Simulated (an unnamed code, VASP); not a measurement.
## SiNi in VASP and in the unnamed code

```
Ni Si
1.0
     5.17310    0.00000    0.00000
     0.00000    3.33810    0.00000
     0.00000    0.00000    5.60490
Ni Si
4 4
Direct
  0.99221 0.75000 0.81248
  0.50779 0.25000 0.31248
  0.49221 0.75000 0.68752
  0.00779 0.25000 0.18752
  0.67872 0.25000 0.91750
  0.82128 0.75000 0.41750
  0.17872 0.25000 0.58250
  0.32128 0.75000 0.08250
```

Alike in both runs: functional BLYP; k mesh 5 × 8 × 5; occupations fermi-dirac, width 0.05 eV; collinear spin.

|  | VASP | unnamed code |
| --- | --- | --- |
| version | VASP 6.6.1 | unnamed code |
| potentials or method | VASP PAW PBE potentials, release 64 (Ni, Si) | unnamed-code PAW |
| plane-wave cutoff (eV) | 520 | 420 |
| valence electrons in the cell | 56 | 88 |
| task | single point | band structure |

|  | VASP | unnamed code | unnamed code less VASP |
| --- | --- | --- | --- |
| gap on the k mesh at the Fermi level (eV) | none | none | - |
| pressure (GPa) | 10.4 | 9.9 | -0.58 |
| traceless stress, the component that is largest in VASP (GPa) | -1.57 | -1.62 | -0.046 |
| rms of the force components (eV/Å) | 0.064 | 0.070 | +0.0059 |
| net moment per atom (μB) | 0.00 | 0.00 | 0.000 |

VASP's potentials were made for PBE, not for BLYP. Atom by atom the forces differ by 0.009 eV/Å (rms over components). A gap of «none» marks a metal or a gap that the smearing closes. VASP's potentials hold 56 valence electrons a cell and the unnamed code's 88, so a difference there can come from the potentials and not from the codes.

Time and hardware:

|  | VASP | unnamed code |
| --- | --- | --- |
| wall time | not given | 58 s |
| run on | 1 core | 4 threads |
| processor | Intel Xeon Platinum 8488C (Sapphire Rapids) | Arm Neoverse N1 |
| launch command | `mpirun -np 1 vasp_std > vasp.out` | `dft run input.yaml --threads 4 --pin off --max-ram 11264MiB --backend cpu --events-out ev --progress --plain --runs-dir out` |

Each time is that of a single run on a shared host, so it is rough. A run may also have computed things that aren't shown. The unnamed code was a development build. These times show the scale of the cost.
